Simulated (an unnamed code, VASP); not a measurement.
Given: the input of a run of the unnamed code on NaLa.

The input input.yaml:

```yaml
crystal:
  lattice:
    - [3.6999612433, 0.0, 0.0]
    - [-1.8499806216, 3.2042604297, 0.0]
    - [0.0, 0.0, 6.6522667581]
  atoms:
    - { symbol: La, position: [0.3333333333, 0.6666666667, 0.5] }
    - { symbol: Na, position: [0.0, 0.0, 0.0] }
kpoints:
  mp_grid: { grid: [7, 7, 3] }
scf:
  occupations: { method: methfessel_paxton, width: 0.2 }
hamiltonian:
  xc: revpbe
  dispersion: d3bj
  pseudopotentials: { kind: all_electron, lapw: { basis_error: 0.001 } }
magnetization:
  noncollinear: true
  spin_orbit: true
output:
  forces: true
  stress: true
relax:
  f_tol: 0.005
  max_steps: 60
  cell: {}
```

Potentials or basis: all-electron LAPW, relativistic spinors.

Launch:

```console
$ dft run input.yaml --threads 2 --pin off --max-ram 6144MiB --backend cpu --events-out ev --progress --plain --runs-dir out
```

**Question.** Set up the same calculation for VASP 6.6.1. Potentials there: VASP PAW PBE potentials, release 64 (La, Na_pv).

**Answer.** As run (the cutoff follows the program's own potentials):

INCAR

```
SYSTEM = NaLa
ALGO     = Normal         ! electronic algorithm
EDIFF    = 1E-6           ! SCF threshold, eV
EDIFFG   = -0.005         ! ionic threshold
ENCUT    = 600            ! plane-wave cutoff, eV
GGA      = RE             ! functional
GGA_COMPAT= .FALSE.      
IBRION   = 2              ! ionic algorithm
ISIF     = 3              ! what is computed and relaxed
ISMEAR   = 1              ! smearing method
IVDW     = 12             ! dispersion correction
LASPH    = .TRUE.         ! aspherical terms in the spheres
LCHARG   = .FALSE.        ! write CHGCAR
LMAXMIX  = 6              ! l up to which the mixer works
LORBIT   = 11             ! projections on sites
LORBMOM  = .TRUE.       
LREAL    = .FALSE.        ! projectors in reciprocal space
LSORBIT  = .TRUE.         ! spin-orbit coupling
LWAVE    = .FALSE.        ! write WAVECAR
MAGMOM   = 0 0 0 0 0 0    ! initial moments
NELM     = 150            ! most SCF steps
NSW      = 80             ! ionic steps
PREC     = Accurate       ! precision mode
SIGMA    = 0.2            ! smearing width, eV
```

Contents of KPOINTS:

```
k-points
0
G
  7 7 3
  0 0 0
```

POSCAR

```
NaLa
1.0
    3.6999612433      0.0000000000      0.0000000000
   -1.8499806216      3.2042604297      0.0000000000
    0.0000000000      0.0000000000      6.6522667581
La Na
1 1
Direct
    0.3333333333      0.6666666667      0.5000000000
    0.0000000000      0.0000000000      0.0000000000
```

Potentials or basis: VASP PAW PBE potentials, release 64 (La, Na_pv).

Command:

```bash
$ cat potpaw_PBE.64/La/POTCAR potpaw_PBE.64/Na_pv/POTCAR > POTCAR
$ mpirun -np 1 vasp_ncl > vasp.out
```

Both were run:

|  | VASP | unnamed code | unnamed code less VASP |
| --- | --- | --- | --- |
| relaxed volume (Å³/atom) | 33.00 | 33.13 | +0.130 |
| relaxed length of the cell vector where the two differ most in proportion (Å) | 3.481 | 3.486 | +0.0047 |

VASP's potentials were made for PBE, not for revPBE. The unnamed code ran all-electron here, and VASP with PAW potentials.

Noted on VASP's run: the volume moved by over 15 %. Noted on the unnamed code's run: the k mesh is thin for a metal, which can move the energy by tens of meV per atom; the volume moved by over 15 %.

Run times:

- unnamed code: 255 s of wall time on 2 threads of an Intel Xeon at 2.5 GHz (Skylake/Cascade Lake), started by `dft run input.yaml --threads 2 --pin off --max-ram 6144MiB --backend cpu --events-out ev --progress --plain --runs-dir out`.

Each time is that of a single run on a shared host, so it is rough. The unnamed code's time covers its whole relaxation, of 6 steps. The unnamed code was a development build.
